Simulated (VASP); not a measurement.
# CoGe3: single point with r2SCAN

Crystal: CoGe3.

```
Ge Co
1.0
     3.99222    0.00000    0.00000
     0.00000    3.99222    0.00000
     0.00000    0.00000    3.99222
Ge Co
3 1
Cartesian
  0.0000 1.9961 1.9961
  1.9961 0.0000 1.9961
  1.9961 1.9961 0.0000
  0.0000 0.0000 0.0000
```

- Program: VASP 6.6.1
- Task: single point
- Functional: r2SCAN
- Potentials or basis: VASP PAW PBE potentials, release 64 (Ge_d, Co)
- Cutoff: 520 eV
- k mesh: 10 × 10 × 10
- Occupations: gaussian, width 0.1 eV
- Spin: no spin polarisation

| Property | Result |
| --- | --- |
| Pressure | -3.5 GPa |
| Band gap on the k mesh | zero (an odd number of electrons rules out a gap without spin polarisation) |

Levels at points of the mesh, in eV from the Fermi level:
| k point | band 21 | band 22 | band 23 | band 24 | band 25 | band 26 | band 27 | band 28 | band 29 | band 30 |
| --- | --- | --- | --- | --- | --- | --- | --- | --- | --- | --- |
| (0.00, 0.00, 0.00) | -4.27 | -0.94 | -0.94 | -0.94 | -0.23 | -0.23 | 0.74 | 3.59 | 3.59 | 3.59 |
| (0.50, 0.00, 0.00) | -2.46 | -0.93 | -0.89 | -0.61 | -0.61 | 0.42 | 0.42 | 0.80 | 0.94 | 2.60 |
| (0.50, 0.50, 0.00) | -2.12 | -0.98 | -0.79 | -0.78 | -0.08 | 0.54 | 1.40 | 1.40 | 2.44 | 2.44 |
| (0.50, 0.50, 0.50) | -5.23 | -5.23 | -0.71 | -0.71 | -0.67 | -0.16 | -0.16 | -0.16 | 8.81 | 8.81 |

Wall time 7 min on 1 thread of Intel(R) Xeon(R) 6975P-C (Granite Rapids), with other jobs on the host, peak memory 0.23 GiB.

Caveat: the cell stands under tension; the PAW data sets were made with another functional, which shifts forces and pressure a little; the run has no spin polarisation. Spin polarisation is off, so any magnetic state and its effect on volume and gap are missing.
